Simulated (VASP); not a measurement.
Set up this calculation in VASP 6.6.1, as the native input.

```
Task                   : single point
Functional             : PBE
Potentials or basis    : VASP PAW PBE potentials, release 64 (V_sv, O)
Cutoff                 : 520 eV
k mesh                 : 9 × 9 × 1
Occupations            : gaussian, width 0.1 eV
Spin                   : no spin polarisation
Dipole correction      : yes
Further INCAR settings : ALGO = Normal; EDIFF = 1e-07; NBANDS = 37
```

The structure of V4O lies in POSCAR:

```
V4O
1.0
    2.9971751491      0.0000000000      0.0000000000
    0.0000000000      2.9971751491      0.0000000000
    0.0000000000      0.0000000000     21.3333819395
V O
4 1
Direct
    0.5000000000      0.5000000000      0.1874995728
    0.0000000000      0.0000000000      0.2577457053
    0.5000000000      0.5000000000      0.3267158760
    0.0000000000      0.0000000000      0.3906263884
    0.1250000000      0.1250000000      0.5429697913
```

The input as run:

INCAR

```
SYSTEM = V4O
PREC     = Accurate       ! precision mode
ENCUT    = 520            ! plane-wave cutoff, eV
EDIFF    = 1E-7           ! SCF threshold, eV
ISMEAR   = 0              ! smearing method
SIGMA    = 0.1            ! smearing width, eV
LREAL    = .False.        ! projectors in reciprocal space
LASPH    = .True.         ! aspherical terms in the spheres
NELM     = 100            ! most SCF steps
ALGO     = Normal         ! electronic algorithm
ISIF     = 2              ! what is computed and relaxed
LWAVE    = .False.        ! write WAVECAR
LCHARG   = .True.         ! write CHGCAR
LDIPOL   = .True.       
IDIPOL   = 3            
DIPOL    = 0.5 0.5 0.341
GGA      = PE             ! functional
LELF     = .True.         ! ELF
LVHAR    = .True.       
LVACPOTAV= .True.       
NBANDS   = 37             ! bands
```

KPOINTS

```
Automatic mesh
0
Gamma
  9 9 1
  0 0 0
```

Potentials or basis: VASP PAW PBE potentials, release 64 (V_sv, O).

Launch:

```console
$ cat potpaw_PBE.64/V_sv/POTCAR potpaw_PBE.64/O/POTCAR > POTCAR
$ mpirun -np 1 vasp_std > vasp.out
```

It gave:

| Property | Result |
| --- | --- |
| Largest force | 1.478 eV/Å |
| Band gap on the k mesh | zero (bands 29 and 30 overlap by 0.34 eV) |

Caveat: the run has no spin polarisation.

It took 12 min on 1 thread of Oxide Virtual Turin-like Processor, on a shared host, peak memory 0.33 GiB.
